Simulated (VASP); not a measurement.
**Mg3I: single point with PBE**

Mg3I:

```xyz
8
Lattice="8.0160 0.0000 0.0000 -4.0080 6.9421 0.0000 0.0000 0.0000 8.9221" Properties=species:S:1:pos:R:3 pbc="T T T"
Mg    2.8220    0.9416    4.4611
Mg    5.7896    1.9732    4.4611
Mg    0.5956    2.9147    4.4611
Mg    3.4124    4.0274    4.4611
Mg   -1.7816    4.9689    4.4611
Mg    1.1860    6.0005    4.4611
I     0.0000    0.0000    2.5623
I     0.0000    0.0000    6.3598
```

The cell was generated, and may not be a known phase.

```
Program             : VASP 6.6.1
Task                : single point
Functional          : PBE
Potentials or basis : VASP PAW PBE potentials, release 64 (Mg, I)
Cutoff              : 520 eV
k mesh              : 6 × 6 × 4
Occupations         : gaussian, width 0.01 eV
Spin                : no spin polarisation
```

| Property | Result |
| --- | --- |
| Pressure | 0.0 GPa |
| Band gap on the k mesh | zero (bands 13 and 14 overlap by 0.05 eV) |

Forces in eV/Å, atoms in the order of the input:
```
Mg   0.000  0.000  0.000
Mg   0.000  0.000  0.000
Mg   0.000  0.000  0.000
Mg   0.000  0.000  0.000
Mg   0.000  0.000  0.000
Mg   0.000  0.000  0.000
I    0.000  0.000  0.003
I    0.000  0.000 -0.003
```

Levels at points of the mesh, in eV from the Fermi level:
| k point | band 10 | band 11 | band 12 | band 13 | band 14 | band 15 | band 16 | band 17 |
| --- | --- | --- | --- | --- | --- | --- | --- | --- |
| (0.00, 0.00, 0.00) | -2.25 | -2.06 | -1.87 | -0.05 | -0.01 | -0.01 | 1.59 | 2.15 |
| (0.50, 0.00, 0.00) | -1.86 | -1.69 | -1.10 | 0.03 | 0.51 | 0.79 | 0.89 | 1.21 |
| (0.00, 0.00, 0.50) | -2.25 | -2.14 | -2.06 | -0.15 | 0.02 | 0.02 | 1.76 | 2.09 |
| (0.50, 0.00, 0.50) | -2.13 | -1.68 | -1.05 | 0.03 | 0.52 | 0.70 | 0.83 | 1.22 |

Wall time 6.7 min on 1 thread of AMD EPYC 7R13 Processor (Zen 3) (shared host), peak memory 0.66 GiB.

Caveat: spin-orbit coupling is left out, which moves the levels of the heavy elements; this functional lacks dispersion, which binds layers or chains, so the pressure and a relaxed spacing across them are unreliable.
